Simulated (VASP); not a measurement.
# Ga14SiN16 (a cell with a defect) in VASP: a series of runs

Runs on Ga14SiN16 (a cell with a defect). Level: PBE. Tasks: single point.

Everything below comes from runs of VASP 6.6.1. Logs are shortened: lines on timing, memory, paths and dates and some standing lists are left out, and cuts for length are marked.

### 1 The cell of the first run

The cell holds a defect, 31 atoms: a = 6.437 Å, b = 6.437 Å, c = 10.487 Å, α = 90.00°, β = 90.00°, γ = 120.00°.

### 2 Single point, PBE

Input file INCAR:

```
  PREC = Accurate
  ENCUT = 520
  EDIFF = 1E-7
  ISMEAR = -1
  SIGMA = 0.01
  LREAL = Auto
  LASPH = T
  NELM = 80
  ALGO = Normal
  ISIF = 2
  LWAVE = F
  LCHARG = T
  GGA = PE
  LELF = T
  LVHAR = T
  NBANDS = 154
```

Input file KPOINTS:

```
Automatic mesh
0
Gamma
  2 2 2
  0.5 0.5 0.5
```

Input file POSCAR:

```
Ga14SiN16
1.0
    6.4372426918      0.0000000000      0.0000000000
   -3.2186213459      5.5748157015      0.0000000000
    0.0000000000      0.0000000000     10.4870679887
Si Ga N
1 14 16
Direct
    0.3293746769      0.1647883444      0.2537057590
    0.1747016484      0.3351872181      0.4979197401
    0.3456249256      0.1715268264      0.7445086446
    0.1685072958      0.3332036992      0.9981847396
    0.3371129651      0.6672458359      0.2512055066
    0.1662084037      0.8445017421      0.4955397581
    0.3329955208      0.6666793947      0.7493407904
    0.1682073675      0.8389656666      0.9992586363
    0.8289822631      0.1546544273      0.2522885620
    0.8395071136      0.1692185689      0.7457503811
    0.6647987449      0.3323139677      0.9969530469
    0.8260100878      0.6607831287      0.2542306647
    0.6490708798      0.8224068726      0.5066834349
    0.8389848507      0.6661592080      0.7466152261
    0.6660074348      0.8330016794      0.9973188574
    0.3160612994      0.1640966414      0.4170668562
    0.1769693962      0.3224490661      0.1904655767
    0.3339859246      0.1684227538      0.9372181843
    0.1740648211      0.3347118404      0.6866340089
    0.3243288249      0.6660310496      0.4376092514
    0.1787293165      0.8542715091      0.1920002859
    0.3308789057      0.6671016124      0.9399462844
    0.1724055035      0.8387910556      0.6859312189
    0.8482809165      0.1372668901      0.4354350290
    0.6423184790      0.3150732761      0.1931446029
    0.8356159410      0.1676100471      0.9408874010
    0.6777889000      0.3371196447      0.7003961434
    0.8344642093      0.6933645532      0.4356086605
    0.6639533551      0.8272277980      0.1855500465
    0.8358943301      0.6680303307      0.9413259644
    0.6671897303      0.8321155777      0.6926610490
```

Potentials or basis: VASP PAW PBE potentials, release 64 (Si, Ga_d, N).

Command:

```
> cat potpaw_PBE.64/Si/POTCAR potpaw_PBE.64/Ga_d/POTCAR potpaw_PBE.64/N/POTCAR > POTCAR
> mpirun -np 1 vasp_std > vasp.out
```

OUTCAR:

```text
PREC = Accurate
   ENCUT = 520
   EDIFF = 1E-7
   ISMEAR = -1
   LREAL = Auto
   LASPH = T
   NELM = 80
   ISIF = 2
   GGA = PE

 ion  position               nearest neighbor table
   1  0.329  0.165  0.254-  16 1.72  21 1.85  17 1.85  25 1.86
   2  0.175  0.335  0.498-  16 1.94  24 1.95  20 1.95  19 1.98
   3  0.346  0.172  0.745-  27 1.91  23 1.95  19 1.96  18 2.02
   4  0.169  0.333  0.998-  18 1.95  26 1.95  22 1.96  17 2.02
   5  0.337  0.667  0.251-  29 1.95  20 1.96  21 2.03  17 2.03
   6  0.166  0.845  0.496-  28 1.96  16 1.96  20 1.97  23 2.00
   7  0.333  0.667  0.749-  31 1.96  19 1.96  23 1.97  22 2.00
   8  0.168  0.839  0.999-  18 1.95  30 1.95  22 1.97  21 2.02
   9  0.829  0.155  0.252-  24 1.93  29 1.95  25 2.03  17 2.05
  10  0.840  0.169  0.746-  27 1.90  31 1.96  19 1.97  26 2.05
  11  0.665  0.332  0.997-  18 1.95  30 1.96  26 1.96  25 2.06
  12  0.826  0.661  0.254-  28 1.91  29 1.97  25 2.03  21 2.07
  13  0.649  0.822  0.507-  28 1.91  24 1.93  20 1.95  31 1.95
  14  0.839  0.666  0.747-  27 1.90  23 1.97  31 1.97  30 2.04
  15  0.666  0.833  0.997-  30 1.96  26 1.96  22 1.96  29 1.97
  16  0.316  0.164  0.417-   1 1.72   2 1.94   6 1.96
  17  0.177  0.322  0.190-   1 1.85   4 2.02   5 2.03   9 2.05
  18  0.334  0.168  0.937-  11 1.95   8 1.95   4 1.95   3 2.02
  19  0.174  0.335  0.687-   3 1.96   7 1.96  10 1.97   2 1.98
  20  0.324  0.666  0.438-  13 1.95   2 1.95   5 1.96   6 1.97
  21  0.179  0.854  0.192-   1 1.85   8 2.02   5 2.03  12 2.07
  22  0.331  0.667  0.940-   4 1.96  15 1.96   8 1.97   7 2.00
  23  0.172  0.839  0.686-   3 1.95  14 1.97   7 1.97   6 2.00
  24  0.848  0.137  0.435-  13 1.93   9 1.93   2 1.95
  25  0.642  0.315  0.193-   1 1.86  12 2.03   9 2.03  11 2.06
  26  0.836  0.168  0.941-   4 1.95  15 1.96  11 1.96  10 2.05
  27  0.678  0.337  0.700-  14 1.90  10 1.90   3 1.91
  28  0.834  0.693  0.436-  12 1.91  13 1.91   6 1.96
  29  0.664  0.827  0.186-   5 1.95   9 1.95  12 1.97  15 1.97
  30  0.836  0.668  0.941-   8 1.95  15 1.96  11 1.96  14 2.04
  31  0.667  0.832  0.693-  13 1.95   7 1.96  10 1.96  14 1.97

  LATTYP: Found a hexagonal cell.
 ALAT       =     6.4372426918
 C/A-ratio  =     1.6291242215

  Lattice vectors:

 A1 = (   6.4372426918,   0.0000000000,   0.0000000000)
 A2 = (  -3.2186213459,   5.5748157015,   0.0000000000)
 A3 = (   0.0000000000,   0.0000000000,  10.4870679887)

Analysis of symmetry for initial positions (statically):
=====================================================================
 Subroutine PRICEL returns:
 Original cell was already a primitive cell.

 Routine SETGRP: Setting up the symmetry group for a
 hexagonal supercell.

 Subroutine GETGRP returns: Found  1 space group operations
 (whereof  1 operations were pure point group operations)
 out of a pool of 24 trial point group operations.

The static configuration has the point symmetry C_1 .

Analysis of symmetry for dynamics (positions and initial velocities):
=====================================================================
 Subroutine PRICEL returns:
 Original cell was already a primitive cell.

 Routine SETGRP: Setting up the symmetry group for a
 hexagonal supercell.

 Subroutine GETGRP returns: Found  1 space group operations
 (whereof  1 operations were pure point group operations)
 out of a pool of 24 trial point group operations.

The dynamic configuration has the point symmetry C_1 .

 Subroutine INISYM returns: Found  1 space group operations
 (whereof  1 operations are pure point group operations),
 and found     1 'primitive' translations

----------------------------------------------------------------------------------------

                                     Primitive cell

  volume of cell :     376.3436

  direct lattice vectors                    reciprocal lattice vectors
     6.437242692  0.000000000  0.000000000     0.155346015  0.089689064  0.000000000
    -3.218621346  5.574815702  0.000000000     0.000000000  0.179378127  0.000000000
     0.000000000  0.000000000 10.487067989     0.000000000  0.000000000  0.095355537

  length of vectors
     6.437242692  6.437242692 10.487067989     0.179378127  0.179378127  0.095355537

  position of ions in fractional coordinates (direct lattice)
     0.329374677  0.164788344  0.253705759
     0.174701648  0.335187218  0.497919740
     0.345624926  0.171526826  0.744508645
     0.168507296  0.333203699  0.998184740
     0.337112965  0.667245836  0.251205507
     0.166208404  0.844501742  0.495539758
[... 23 lines left out ...]
     0.835894330  0.668030331  0.941325964
     0.667189730  0.832115578  0.692661049

  ion indices of the primitive-cell ions
   primitive index   ion index
                 1           1
                 2           2
                 3           3
                 4           4
                 5           5
                 6           6
[... 23 lines left out ...]
                30          30
                31          31

----------------------------------------------------------------------------------------

 KPOINTS: Automatic mesh

Automatic generation of k-mesh.
 Grid dimensions read from file:
 generate k-points for:    2    2    2

 Generating k-lattice:

  Cartesian coordinates                     Fractional coordinates (reciprocal lattice)
     0.077673008  0.044844532  0.000000000     0.500000000 -0.000000000  0.000000000
     0.000000000  0.089689064  0.000000000     0.000000000  0.500000000  0.000000000
     0.000000000  0.000000000  0.047677769     0.000000000  0.000000000  0.500000000

  Length of vectors
     0.089689064  0.089689064  0.047677769

  Shift w.r.t. Gamma in fractional coordinates (k-lattice)
     0.500000000  0.500000000  0.500000000

 Subroutine IBZKPT returns following result:
 ===========================================

 Found     12 irreducible k-points:

 Following reciprocal coordinates:
            Coordinates               Weight
  0.250000  0.250000  0.250000      2.000000
 -0.250000  0.500000  0.250000      2.000000
  0.500000  0.250000  0.250000      2.000000
 -0.250000 -0.250000  0.250000      2.000000
  0.250000  0.500000  0.250000      2.000000
  0.500000 -0.250000  0.250000      2.000000
 -0.250000  0.250000  0.250000      2.000000
 -0.250000  0.000000  0.250000      2.000000
  0.000000 -0.250000  0.250000      2.000000
  0.250000 -0.250000  0.250000      2.000000
  0.250000 -0.000000  0.250000      2.000000
  0.000000  0.250000  0.250000      2.000000
   k-points           NKPTS =     12   k-points in BZ     NKDIM =     12   number of bands    NBANDS=    154
   number of dos      NEDOS =    301   number of ions     NIONS =     31
   total plane-waves  NPLWV = 184320
   dimension x,y,z NGX =    48 NGY =   48 NGZ =   80
   dimension x,y,z NGXF=    96 NGYF=   96 NGZF=  160
   ions per type =               1  14  16
   NGX,Y,Z   is equivalent  to a cutoff of  12.40, 12.40, 12.68 a.u.
   NGXF,Y,Z  is equivalent  to a cutoff of  24.79, 24.79, 25.36 a.u.
 SYSTEM =  unknown system
   PREC   = accura    normal or accurate (medium, high low for compatibility)
   ISTART =      0    job   : 0-new  1-cont  2-samecut
   ICHARG =      2    charge: 1-file 2-atom 10-const
   ISPIN  =      1    spin polarized calculation?
   LNONCOLLINEAR =      F non collinear calculations
   LSORBIT =      F    spin-orbit coupling
   LASPH  =      T    aspherical Exc in radial PAW
   ENCUT  =  520.0 eV  38.22 Ry    6.18 a.u.  11.97 11.97 19.50*2*pi/ulx,y,z
   NELM   =     80;   NELMIN=  2; NELMDL= -5     # of ELM steps
   EDIFF  = 0.1E-06   stopping-criterion for ELM
   LREAL  =      T    real-space projection
   EDIFFG = 0.1E-05   stopping-criterion for IOM
   NSW    =      0    number of steps for IOM
   IBRION =     -1    ionic relax: 0-MD 1-quasi-New 2-CG
   NFREE  =      0    steps in history (QN), initial steepest desc. (CG)
   ISIF   =      2    stress and relaxation
   ISYM   =      2    0-nonsym 1-usesym 2-fastsym
   POTIM  = 0.5000    time-step for ionic-motion
   TEBEG  =    0.0;   TEEND  =   0.0 temperature during run
   PSTRESS=    0.0 pullay stress
   NELECT =     266.0000    total number of electrons
   NUPDOWN=      -1.0000    fix difference up-down
   EMIN   =  10.00;   EMAX   =-10.00  energy-range for DOS
   EFERMI =   0.00;   METHOD = LEGACY
   ISMEAR =    -1;   SIGMA  =   0.01  broadening in eV -4-tet -1-fermi 0-gaus
   EFERMI_NEDOS =   21; number of points for ismear=-14 and -15
   IALGO  =     38    algorithm
   IMIX   =      4    mixing-type and parameters
     AMIX     =   0.40;   BMIX     =  1.00
     AMIX_MAG =   1.60;   BMIX_MAG =  1.00
  volume/ion in A,a.u.               =      12.14        81.93
  Fermi-wavevector in a.u.,A,eV,Ry     =   1.458279  2.755747 28.933836  2.126577
  Thomas-Fermi vector in A             =   2.574982
   LORBIT       =      0    0 simple, 1 ext, 2 COOP (PROOUT), +10 PAW based schemes
   GGA     = PE    functional components
   LHFCALC =     F    Hartree Fock is set to
   AEXX    =    0.0000 exact exchange contribution
   IVDW    =     0    specifies the selected vdW correction
   LEPSILON=     F    determine dielectric tensor
   LRPA    =     F    only Hartree local field effects (RPA)
 non-spin polarized calculation
  energy-cutoff  :      520.00
  volume of cell :      376.34
 maximum number of plane-waves:     10144
   NGX = 23   NGY = 23   NGZ = 39

 number of electron     266.0000003 magnetization

 Free energy of the ion-electron system (eV)
  ---------------------------------------------------
  ext. energy  EPLUGINS =         0.00000000
  ---------------------------------------------------
  free energy    TOTEN  =      -189.64866635 eV

  energy without entropy =     -189.64653401  energy(sigma->0) =     -189.64760018

 E-fermi :   4.8256     XC(G=0): -11.1812

 val. band max:        4.8049396841   @ k =  -0.2500   0.2500   0.2500
 cond. band min:       4.8475413652   @ k =   0.2500   0.5000   0.2500
 fundamental gap:      0.0426016811
 Fermi energy:         4.8255722109

 k-point     1 :       0.2500    0.2500    0.2500
  band No.  band energies     occupation
      1     -11.1329      2.00000
      2     -10.6971      2.00000
      3     -10.5890      2.00000
      4     -10.5271      2.00000
      5     -10.4261      2.00000
      6     -10.4085      2.00000
[... 1765 lines left out ...]
    144       9.7897      0.00000
    145       9.9802      0.00000
 [bands above 145 left out]

------------------------ aborting loop because EDIFF is reached ----------------------------------------

  FORCE on cell =-STRESS in cart. coord.  units (eV):
  Direction    XX          YY          ZZ          XY          YZ          ZX
  --------------------------------------------------------------------------------------
  -------------------------------------------------------------------------------------
  Total       -4.9529536     -6.1586131     -3.2368096      0.9305780      0.9933189      0.8892679
  in kB      -21.0858135    -26.2185713    -13.7798107      3.9616755      4.2287771      3.7858092
  external PRESSURE =     -20.3613985 kB  Pullay stress =       0.0000000 kB

 VOLUME and BASIS-vectors are now :
 -----------------------------------------------------------------------------
  energy-cutoff  :      520.00
  volume of cell :      376.34
      direct lattice vectors                 reciprocal lattice vectors
     6.437242692  0.000000000  0.000000000     0.155346015  0.089689064  0.000000000
    -3.218621346  5.574815702  0.000000000     0.000000000  0.179378127  0.000000000
     0.000000000  0.000000000 10.487067989     0.000000000  0.000000000  0.095355537

 POSITION                                       TOTAL-FORCE (eV/Angst)
 -----------------------------------------------------------------------------------
      1.58987      0.91866      2.66063         0.034956     -0.062349     -0.390665
      0.04576      1.86861      5.22172        -0.243039     -0.146868      0.109990
      1.67279      0.95623      7.80771         0.006471      0.079144      0.078684
      0.01227      1.85755     10.46803         0.040341     -0.053338      0.011149
      0.02247      3.71977      2.63441        -0.009329      0.055890      0.006319
     -1.64821      4.70794      5.19676         0.067786     -0.160026      0.181755
[... 23 lines left out ...]
      3.23072      3.72415      9.87175         0.005726      0.027142     -0.039160
      1.61660      4.63889      7.26398         0.001593     -0.017250     -0.058158
 -----------------------------------------------------------------------------------
    total drift:                               -0.005150     -0.008127     -0.009690

  FREE ENERGIE OF THE ION-ELECTRON SYSTEM (eV)
  ---------------------------------------------------
  free  energy   TOTEN  =      -189.6486663455 eV

  energy  without entropy=     -189.6465340059  energy(sigma->0) =     -189.64760018
```

Run time: 39 min. Hardware: 1 thread of Intel Xeon Platinum 8259CL at 2.50GHz (Skylake/Cascade Lake), shared host; peak memory 0.72 GiB.

Results:

| Item | Value |
| --- | --- |
| Free energy | -189.6487 eV |
| Pressure | -2.0 GPa |
| Largest force | 0.397 eV/Å |
| Band gap on the k mesh | 0.04 eV |

Forces in eV/Å, atoms in the order of the input:
```
Si   0.035 -0.062 -0.391
Ga  -0.243 -0.147  0.110
Ga   0.006  0.079  0.079
Ga   0.040 -0.053  0.011
Ga  -0.009  0.056  0.006
Ga   0.068 -0.160  0.182
Ga  -0.035  0.033  0.067
Ga   0.054 -0.021  0.023
Ga  -0.060 -0.004  0.224
Ga  -0.109  0.052  0.087
Ga   0.051 -0.021 -0.018
Ga  -0.093  0.113 -0.070
Ga   0.062  0.236  0.042
Ga  -0.054 -0.036  0.044
Ga   0.064  0.002  0.081
N    0.106 -0.292  0.005
N    0.218 -0.078  0.040
N   -0.004 -0.038 -0.094
N    0.040 -0.022 -0.124
N   -0.068  0.030 -0.033
N   -0.130  0.080  0.054
N   -0.032 -0.003 -0.075
N   -0.008  0.013 -0.204
N   -0.054  0.018 -0.135
N   -0.153  0.119  0.093
N    0.052 -0.018 -0.033
N   -0.068 -0.039  0.185
N    0.343  0.182  0.039
N   -0.029 -0.029 -0.098
N    0.006  0.027 -0.039
N    0.002 -0.017 -0.058
```

Levels at points of the mesh, in eV from the valence-band top:
```csv
k point,band 131,band 132,band 133,band 134,band 135,band 136
"(0.25, 0.25, 0.25)",-0.91,-0.57,-0.09,0.11,3.65,4.16
```

Caveat: the k points lie up to 0.56 Å⁻¹ apart.

(Part 1 of 2 ends here.)
